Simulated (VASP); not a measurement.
Set up this calculation in VASP 6.6.1, as the native input.

| Quantity | Value |
| --- | --- |
| Task | single point |
| Functional | PBE |
| Potentials or basis | VASP PAW PBE potentials, release 64 (In_d, Sb) |
| Cutoff | 520 eV |
| k mesh | 12 × 12 × 8 |
| Occupations | gaussian, width 0.1 eV |
| Spin | no spin polarisation |
| Dipole correction | no |
| Further INCAR settings | ALGO = Fast; EDIFF = 1e-06; NBANDS = 30 |

The structure of In3Sb lies in POSCAR:

```
In3Sb
1.0
    5.5820235240      0.0000000000      0.0000000000
   -2.7910117620      4.8341741763      0.0000000000
    0.0000000000      0.0000000000      5.6768223039
In Sb
3 1
Direct
    0.3333333333      0.6666666667      0.0000000000
    0.6666666667      0.3333333333      0.0000000000
    0.0000000000      0.0000000000      0.0000000000
    0.0000000000      0.0000000000      0.5000000000
```

The cell was generated, and may not be a known phase.

The input as run:

INCAR

```
SYSTEM = In3Sb
PREC = Accurate ; ENCUT = 520
EDIFF = 1E-6 ; ISMEAR = 0
SIGMA = 0.1 ; LREAL = .False.
LASPH = .True. ; NELM = 80
ALGO = Fast ; ISIF = 2
LWAVE = .False. ; LCHARG = .True.
GGA = PE ; LELF = .True.
LVHAR = .True. ; NBANDS = 30
```

KPOINTS

```
Automatic mesh
0
Gamma
  12 12 8
  0 0 0
```

Potentials or basis: VASP PAW PBE potentials, release 64 (In_d, Sb).

Launch:

```sh
$ cat potpaw_PBE.64/In_d/POTCAR potpaw_PBE.64/Sb/POTCAR > POTCAR
$ mpirun -np 1 vasp_std > vasp.out
```

It gave:

```json
{
 "Pressure": "0.0 GPa",
 "Band gap on the k mesh": "zero (bands 22 and 23 overlap by 0.90 eV)"
}
```

Caveat: spin-orbit coupling is left out, which moves the levels of the heavy elements.

It took 13 min on 1 thread of Intel Xeon 8259CL, on a shared host, peak memory 0.52 GiB.
